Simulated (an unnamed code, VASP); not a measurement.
Two plane-wave programs on Rb3Ba

INCAR

```
  PREC = Accurate
  ENCUT = 600
  EDIFF = 1E-6
  ISMEAR = -1
  SIGMA = 0.05
  LREAL = F
  LASPH = T
  NELM = 60
  ALGO = Fast
  ISIF = 3
  LWAVE = F
  LCHARG = F
  IBRION = 2
  NSW = 60
  EDIFFG = -0.01
```

The input KPOINTS:

```
regular mesh
0
Gamma
  6 6 6
```

File POSCAR:

```
Rb3Ba
1.0
   -3.3714590000      3.3714590000      7.3713480000
    3.3714590000     -3.3714590000      7.3713480000
    3.3714590000      3.3714590000     -7.3713480000
Ba Rb
1 3
Direct
    0.0000000000      0.0000000000      0.0000000000
    0.5000000000      0.5000000000      0.0000000000
    0.2500000000      0.7500000000      0.5000000000
    0.7500000000      0.2500000000      0.5000000000
```

input.yaml

```yaml
crystal:
  lattice:
    - [-3.371459, 3.371459, 7.371348]
    - [3.371459, -3.371459, 7.371348]
    - [3.371459, 3.371459, -7.371348]
  atoms:
    - { symbol: Ba, position: [0.0, 0.0, 0.0] }
    - { symbol: Rb, position: [0.5, 0.5, 0.0] }
    - { symbol: Rb, position: [0.25, 0.75, 0.5] }
    - { symbol: Rb, position: [0.75, 0.25, 0.5] }
hamiltonian:
  xc: lda
  pseudopotentials: { kind: paw }
kpoints:
  mp_grid: { grid: [6, 6, 6] }
scf:
  occupations: { method: fermi_dirac, width: 0.05 }
output:
  forces: true
  stress: true
  eigenvalues: true
  write_density: true
  write_potential: true
  elf: true
  volumetric_format: npy
relax:
  f_tol: 0.01
  max_steps: 40
  cell: { stress_tol: 0.05 }
```

Alike in both runs: task relaxation of cell and atoms; functional LDA; k mesh 6 × 6 × 6; occupations fermi-dirac, width 0.05 eV; no spin polarisation.

|  | VASP | unnamed code |
| --- | --- | --- |
| version | VASP 6.6.1 | unnamed code |
| potentials or method | VASP PAW LDA potentials, release 64 (Ba_sv, Rb_sv) | unnamed-code PAW |
| plane-wave cutoff (eV) | 600 | 420 |
| valence electrons in the cell | 37 | 37 |

VASP gave:

| Item | Value |
| --- | --- |
| gap on the k mesh at the Fermi level, each at its own relaxed structure (eV) | none |
| relaxed volume (Å³/atom) | 70.77 |
| relaxed length of the cell vector where the two differ most in proportion (Å) | 8.206 |

Problem. Estimate the unnamed code's values.

Solution. gap on the k mesh at the Fermi level, each at its own relaxed structure (eV): none; relaxed volume (Å³/atom): 70.65; relaxed length of the cell vector where the two differ most in proportion (Å): 8.262.

LDA's correlation is that of Perdew and Zunger in VASP and of Perdew and Wang (1992) in the unnamed code. A gap of «none» marks a metal or a gap that the smearing closes.

Neither program's run includes spin-orbit coupling. Noted on VASP's run: the volume moved by over 15 %. Noted on the unnamed code's run: the volume moved by over 15 %; the plane-wave basis is chosen anew once the cell has moved, so the energies of steps on either side of that aren't comparable.

Cost of the runs:

|  | VASP | unnamed code |
| --- | --- | --- |
| wall time | not given | 42 s |
| run on | 1 core | 2 threads |
| processor | Intel Xeon 6975P-C (Granite Rapids) | Arm Neoverse V1 |
| launch command | `mpirun -np 1 vasp_std > vasp.out` | `dft run input.yaml --threads 2 --pin off --max-ram 5632MiB --backend cpu --events-out ev --progress --plain --runs-dir out` |

Each run was timed once on a shared host, so it is rough. The unnamed code's time covers its whole relaxation, of 5 steps. The unnamed code was a development build.
